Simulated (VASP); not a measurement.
Crystal: Ag2O.

```
Ag O
1.0
     4.75612    0.00000    0.00000
     0.00000    4.75612    0.00000
     0.00000    0.00000    4.75612
Ag O
4 2
Direct
  0.25000 0.25000 0.25000
  0.25000 0.75000 0.75000
  0.75000 0.75000 0.25000
  0.75000 0.25000 0.75000
  0.00000 0.00000 0.00000
  0.50000 0.50000 0.50000
```

Base run:

```yaml
Program: VASP 6.6.1
Functional: PBE
Potentials_or_basis: VASP PAW PBE potentials, release 64 (Ag, O)
Cutoff: 600 eV
k_mesh: 6 × 6 × 6
Occupations: fermi-dirac, width 0.02 eV
Spin: no spin polarisation
```

Its results: band gap on the k mesh zero (filled and empty bands touch); pressure 2.5 GPa.

The run is repeated on the same cell with these changes: functional from PBE to r2SCAN; cutoff from 600 eV to 660 eV; k mesh from 6 × 6 × 6 to 4 × 4 × 4. What comes out?

Band gap on the k mesh 0.24 eV; pressure -0.1 GPa.

Several settings changed at once.

Caveats: semilocal functionals underestimate gaps, and a narrow one can read as zero; the PAW data sets were made with another functional, which shifts forces and pressure a little (at least some runs).

Wall time of the runs with 6 atoms in the input: PBE single point, 68 s; r2SCAN single point, 2.2 min. They ran on one MPI rank of Intel Xeon 6975P-C (Granite Rapids). Launch command: `mpirun -np 1 vasp_std > vasp.out`. The times give a sense of scale, and aren't a controlled comparison. The hosts were shared, so the times are rough.
